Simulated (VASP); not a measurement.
# BAs (Pmmm) in VASP: notebook

BAs is run at these levels: LDA; tasks: vibrations by perturbation theory, elastic constants.

Everything below comes from runs of VASP 6.6.1. Logs are shortened: lines on timing, memory, paths and dates and some standing lists are left out, and cuts for length are marked.

## 1. The cell of the first run

The structure is orthorhombic, space group Pmmm (No. 47). Conventional cell: a = 2.128 Å, b = 3.174 Å, c = 4.951 Å, α = 90.00°, β = 90.00°, γ = 90.00°. Within 2.8 Å of B (site symmetry mmm) lie 2 B at 2.13 Å and 4 As at 2.69 Å. Within 2.8 Å of As (site symmetry mmm) lie 2 As at 2.13 Å and 4 B at 2.69 Å.

## 2. Vibrations by perturbation theory, LDA

Contents of INCAR:

```
PREC = Accurate
ENCUT = 520
EDIFF = 1E-8
ISMEAR = -1
SIGMA = 0.05
LREAL = F
LASPH = T
NELM = 80
ALGO = Normal
ISIF = 2
LWAVE = F
LCHARG = F
IBRION = 8
NSW = 1
```

Contents of KPOINTS:

```
regular mesh
0
Gamma
  9 6 5
```

Contents of POSCAR:

```
BAs
1.0
    2.1275493300      0.0000000000      0.0000000000
    0.0000000000      3.1740629400      0.0000000000
    0.0000000000      0.0000000000      4.9509801800
B As
1 1
Direct
    0.0000000000      0.5000000000      0.0000000000
    0.5000000000      0.5000000000      0.5000000000
```

Potentials or basis: VASP PAW LDA potentials, release 64 (B, As).

On the command line:

```bash
> cat potpaw_LDA.64/B/POTCAR potpaw_LDA.64/As/POTCAR > POTCAR
> mpirun -np 1 vasp_std > vasp.out
```

OUTCAR:

```text
PREC = Accurate
   ENCUT = 520
   EDIFF = 1E-8
   ISMEAR = -1
   LREAL = F
   LASPH = T
   NELM = 80
   ISIF = 2
   IBRION = 8
   NSW = 1

 ion  position               nearest neighbor table
   1  0.000  0.500  0.000-
   2  0.500  0.500  0.500-

  LATTYP: Found a simple orthorhombic cell.
 ALAT       =     2.1275493300
 B/A-ratio  =     1.4918868838
 C/A-ratio  =     2.3270812621

  Lattice vectors:

 A1 = (   2.1275493300,   0.0000000000,   0.0000000000)
 A2 = (   0.0000000000,   3.1740629400,   0.0000000000)
 A3 = (   0.0000000000,   0.0000000000,   4.9509801800)

Analysis of symmetry for initial positions (statically):
=====================================================================
 Subroutine PRICEL returns:
 Original cell was already a primitive cell.

 Routine SETGRP: Setting up the symmetry group for a
 simple orthorhombic supercell.

 Subroutine GETGRP returns: Found  8 space group operations
 (whereof  8 operations were pure point group operations)
 out of a pool of  8 trial point group operations.

The static configuration has the point symmetry D_2h.

Analysis of symmetry for dynamics (positions and initial velocities):
=====================================================================
 Subroutine PRICEL returns:
 Original cell was already a primitive cell.

 Routine SETGRP: Setting up the symmetry group for a
 simple orthorhombic supercell.

 Subroutine GETGRP returns: Found  8 space group operations
 (whereof  8 operations were pure point group operations)
 out of a pool of  8 trial point group operations.

The dynamic configuration has the point symmetry D_2h.

 Subroutine INISYM returns: Found  8 space group operations
 (whereof  8 operations are pure point group operations),
 and found     1 'primitive' translations

[... 429 lines left out ...]
  energy-cutoff  :      520.00
  volume of cell :       33.43
      direct lattice vectors                 reciprocal lattice vectors
     2.127549330  0.000000000  0.000000000     0.470024354  0.000000000  0.000000000
     0.000000000  3.174062940  0.000000000     0.000000000  0.315053614  0.000000000
     0.000000000  0.000000000  4.950980180     0.000000000  0.000000000  0.201980207

 POSITION                                       TOTAL-FORCE (eV/Angst)
 -----------------------------------------------------------------------------------
      0.00000      1.58703      0.00000         0.000000      0.000000      0.000000
      1.06377      1.58703      2.47549         0.000000      0.000000      0.000000
 -----------------------------------------------------------------------------------
    total drift:                                0.000000      0.000000      0.000000

  FREE ENERGIE OF THE ION-ELECTRON SYSTEM (eV)
  ---------------------------------------------------
  free  energy   TOTEN  =        -8.4560387770 eV

  energy  without entropy=       -8.4457154254  energy(sigma->0) =       -8.45087710

[... ionic steps 2 to 3 ...]

--------------------------------------- Ionic step        4  -------------------------------------------

------------------------ aborting loop because EDIFF is reached ----------------------------------------

--------------------------------------- Ionic step        5  -------------------------------------------
[... 13 lines left out ...]
------------------------ aborting loop because EDIFF is reached ----------------------------------------

--------------------------------------- Ionic step        9  -------------------------------------------

 Free energy of the ion-electron system (eV)
  ---------------------------------------------------
  ---------------------------------------------------
  free energy    TOTEN  =        -0.06707653 eV

  energy without entropy =       -0.06707648

------------------------ aborting loop because EDIFF is reached ----------------------------------------

 INTERNAL STRAIN TENSOR  FOR ION    2  DIRECTION 3   (eV/Angst):
 -----------------------------------------------------------------------------
    -0.00143  0.00000  0.00000
     0.00000  0.01309  0.00000
     0.00000  0.00000 -0.04314

 INTERNAL STRAIN TENSOR FOR ION    2 for displacements in x,y,z  (eV/Angst):
          X           Y           Z          XY          YZ          ZX
  --------------------------------------------------------------------------------
  x     0.00000     0.00000     0.00000     0.00000     0.00000     0.00000
  y     0.00000     0.00000     0.00000     0.00000     0.00000     0.00000
  z     0.00000     0.00000     0.00000     0.00000     0.00000     0.00000

 SECOND DERIVATIVES (NOT SYMMETRIZED)
 ------------------------------------
               1X          1Y          1Z          2X          2Y          2Z
  1X     2.246344    0.000000    0.000000   -2.246344    0.000000    0.000000
  1Y     0.000000   -0.565924    0.000000    0.000000    0.565924    0.000000
  1Z     0.000000    0.000000    1.949182    0.000000    0.000000   -1.949182
  2X    -2.244212    0.000000    0.000000    2.244212    0.000000    0.000000
  2Y     0.000000    0.565730    0.000000    0.000000   -0.565730    0.000000
  2Z     0.000000    0.000000   -1.952380    0.000000    0.000000    1.952380

 Eigenvectors and eigenvalues of the dynamical matrix
 ----------------------------------------------------

   1 f  =    3.826103 THz    24.040114 2PiTHz  127.625057 cm-1    15.823483 meV
             X         Y         Z           dx          dy          dz
      0.000000  1.587031  0.000000     0.000000    0.934846    0.000000
      1.063775  1.587031  2.475490     0.000000   -0.355054    0.000000
[... 21 lines left out ...]
   6 f/i=    7.622533 THz    47.893786 2PiTHz  254.260325 cm-1    31.524248 meV
             X         Y         Z           dx          dy          dz
      0.000000  1.587031  0.000000    -0.934882    0.000000    0.000000
      1.063775  1.587031  2.475490     0.354959    0.000000    0.000000

--------------------------------------------------------------------------------------------------------

 ELASTIC MODULI CONTR FROM IONIC RELAXATION (kBar)
 Direction    XX          YY          ZZ          XY          YZ          ZX
 --------------------------------------------------------------------------------
 XX           0.0000      0.0000      0.0000      0.0000      0.0000      0.0000
 YY           0.0000      0.0000      0.0000      0.0000      0.0000      0.0000
 ZZ           0.0000      0.0000      0.0000      0.0000      0.0000      0.0000
 XY           0.0000      0.0000      0.0000      0.0000      0.0000      0.0000
 YZ           0.0000      0.0000      0.0000      0.0000      0.0000      0.0000
 ZX           0.0000      0.0000      0.0000      0.0000      0.0000      0.0000
 --------------------------------------------------------------------------------
```

OSZICAR:

```text
N       E                     dE             d eps       ncg     rms          rms(c)
DAV:   1     0.146515016110E+02    0.14652E+02   -0.36116E+03   960   0.822E+02
DAV:   2    -0.812404923230E+01   -0.22776E+02   -0.22276E+02  1480   0.977E+01
DAV:   3    -0.856805153414E+01   -0.44400E+00   -0.44017E+00  1160   0.168E+01
[... 90 lines left out ...]
RMM:   8    -0.670764691073E-01   -0.85508E-06   -0.74709E-10  1514   0.126E-04    0.257E-05
RMM:   9    -0.670765438285E-01   -0.74721E-07   -0.11660E-09  1575   0.373E-05    0.521E-06
RMM:  10    -0.670765098260E-01    0.34002E-07   -0.23765E-09  1593   0.136E-05    0.321E-06
RMM:  11    -0.670765291293E-01   -0.19303E-07   -0.22359E-09  1355   0.722E-06    0.265E-07
RMM:  12    -0.670765293331E-01   -0.20385E-09   -0.43252E-11   597   0.486E-06    0.894E-08
 Linear response finished
```

It took 90 s on 1 thread of Intel Xeon Platinum 8259CL at 2.50GHz (Skylake/Cascade Lake), shared host; peak memory 0.17 GiB.

Results:

```
Highest phonon frequency at Γ, LO-TO splitting left out : 128 cm⁻¹
Most unstable mode                                      : 254i cm⁻¹
```

Phonon frequencies in cm⁻¹ (negative: imaginary):
```csv
q point,frequencies
"(0.000, 0.000, 0.000)",-254 -237 0 0 0 128
```

Caveat: the cell stands under pressure or tension, which shifts response properties; some modes are imaginary.

## 3. Elastic constants, LDA

Contents of INCAR:

```
ALGO = Normal
EDIFF = 1E-8
ENCUT = 600
IBRION = 6
ISIF = 3
ISMEAR = -1
LASPH = T
LCHARG = T
LREAL = F
LWAVE = F
NELM = 100
NFREE = 2
NSW = 1
POTIM = 0.015
PREC = Accurate
SIGMA = 0.05
```

Contents of KPOINTS:

```
k-points
0
Gamma
  9 6 5
```

POSCAR is that of step 2.

Potentials or basis: VASP PAW LDA potentials, release 64 (B, As).

On the command line:

```bash
> cat potpaw_LDA.64/B/POTCAR potpaw_LDA.64/As/POTCAR > POTCAR
> mpirun -np 1 vasp_std > vasp.out
```

It took 4.6 min on 1 thread of Intel Xeon Platinum 8259CL at 2.50GHz (Skylake/Cascade Lake), shared host; peak memory 0.19 GiB.

Results (log left out):

- Voigt bulk modulus: 74 GPa
- Highest phonon frequency at Γ, LO-TO splitting left out: 127 cm⁻¹
- Most unstable mode: 254i cm⁻¹

Phonon frequencies in cm⁻¹ (negative: imaginary):
```
              q point          frequencies
(0.000, 0.000, 0.000)  -254 -237 0 0 0 127
```

Elastic tensor in Voigt notation (GPa, in the Cartesian axes of the cell as first typed):
```
269 102 144   0   0   0
102 -81 -18   0   0   0
144 -18  23   0   0   0
  0   0   0  14   0   0
  0   0   0   0 -47   0
  0   0   0   0   0  18
```

Clamped-ion elastic tensor (GPa):
```
269 102 144   0   0   0
102 -81 -18   0   0   0
144 -18  23   0   0   0
  0   0   0  14   0   0
  0   0   0   0 -47   0
  0   0   0   0   0  18
```

Pressure term: the pressures along x, y and z are 22.0, −9.9 and −9.0 GPa, from the first "in kB" line of OUTCAR. With IBRION = 6, VASP's tables follow a convention in which the nine constants of the upper-left block (C11, C12, …, C33) lack the cell's pressure, while stability, moduli and sound speeds follow from the slopes of stress against strain, which include it. So each of those nine had the mean of the pressures along its two axes added, and the others, such as C44, are unchanged. For a stress that isn't hydrostatic this is approximate, and the constants may still be off by about 32 GPa. That makes C11 269 GPa in place of 247, and the Voigt bulk modulus 74 GPa in place of 73.

Caveat: the cell is under stress, which shifts elastic constants; some modes are imaginary; the elastic tensor has a negative eigenvalue, so either the cell is unstable as it stands or the mesh is too thin.
